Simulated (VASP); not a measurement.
Si2W:

```xyz
3
Lattice="-1.6097 1.6097 3.9217 1.6097 -1.6097 3.9217 1.6097 1.6097 -3.9217" Properties=species:S:1:pos:R:3 pbc="T T T"
Si    0.0000    0.0000    2.6247
Si    0.0000    0.0000    5.2186
W     0.0000    0.0000    0.0000
```

Base run:

- Program: VASP 6.6.1
- Functional: PBE
- Potentials or basis: VASP PAW PBE potentials, release 64 (Si, W_sv)
- Cutoff: 500 eV
- k mesh: 10 × 10 × 10
- Occupations: gaussian, width 0.05 eV
- Spin: no spin polarisation

Its results: band gap on the k mesh zero (bands 11 and 12 overlap by 1.30 eV); pressure 2.1 GPa; largest force 0.004 eV/Å.

The run is repeated on the same cell with these changes: functional from PBE to revPBE. What comes out?

Band gap on the k mesh zero (bands 11 and 12 overlap by 1.30 eV); pressure 3.9 GPa; largest force 0.030 eV/Å.

revPBE binds less tightly than PBE, so the same cell stands under more pressure.

Caveats: spin-orbit coupling is left out, which moves the levels of the heavy elements; the cell stands under pressure (at least some runs); the PAW data sets were made with another functional, which shifts forces and pressure a little (at least some runs).

Wall time of the runs with 3 atoms in the input: PBE single point, 47 s; revPBE single point, 97 s. They ran on one MPI rank of Intel Xeon 8481C. Launch command: `mpirun -np 1 vasp_std > vasp.out`. The times give a sense of scale, and aren't a controlled comparison. The hosts were shared with other jobs, which can slow a run.
